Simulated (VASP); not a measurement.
Wanted: the native input for a VASP 6.6.1 run.

```
Task                   : single point
Functional             : PBE
Potentials or basis    : VASP PAW PBE potentials, release 64 (Ga_d, P)
Cutoff                 : 500 eV
k mesh                 : 5 × 5 × 4
Occupations            : gaussian, width 0.2 eV
Spin                   : no spin polarisation
Dipole correction      : no
Further INCAR settings : ALGO = Normal; EDIFF = 1e-06; NBANDS = 30
```

The structure of Ga3P lies in POSCAR:

```
Ga3P
1.0
    4.4270963289      0.0000000030      0.0000000000
   -2.2135481671      3.8339778843      0.0000000000
    0.0000000000      0.0000000000      5.2958963472
Ga P
3 1
Direct
    0.3333333333      0.6666666667      0.4134311375
    0.0000000000      0.0000000000      0.4221879465
    0.0000000000      0.0000000000      0.9210540259
    0.3333333333      0.6666666667      0.9145523202
```

The cell was generated, and may not be a known phase.

The input as run:

INCAR

```
ALGO     = Normal         # electronic algorithm
EDIFF    = 1E-6           # SCF threshold, eV
ENCUT    = 500            # plane-wave cutoff, eV
GGA      = PE             # functional
GGA_COMPAT= False        
ISIF     = 2              # what is computed and relaxed
ISMEAR   = 0              # smearing method
LASPH    = True           # aspherical terms in the spheres
LCHARG   = False          # write CHGCAR
LREAL    = False          # projectors in reciprocal space
LWAVE    = False          # write WAVECAR
NBANDS   = 30             # bands
NELM     = 120            # most SCF steps
PREC     = Accurate       # precision mode
SIGMA    = 0.2            # smearing width, eV
```

KPOINTS

```
k-points
0
Gamma
  5 5 4
```

Potentials or basis: VASP PAW PBE potentials, release 64 (Ga_d, P).

Launch:

```console
$ cat potpaw_PBE.64/Ga_d/POTCAR potpaw_PBE.64/P/POTCAR > POTCAR
$ mpirun -np 1 vasp_std > vasp.out
```

Results of the run:

The pressure is 0.0 GPa. The largest force is 0.020 eV/Å and the band gap on the k mesh is zero (bands 22 and 23 overlap by 1.66 eV).

Run time: 52 s on 1 thread of Intel(R) Xeon(R) Processor (Emerald Rapids), with other jobs on the host, peak memory 0.2 GiB.
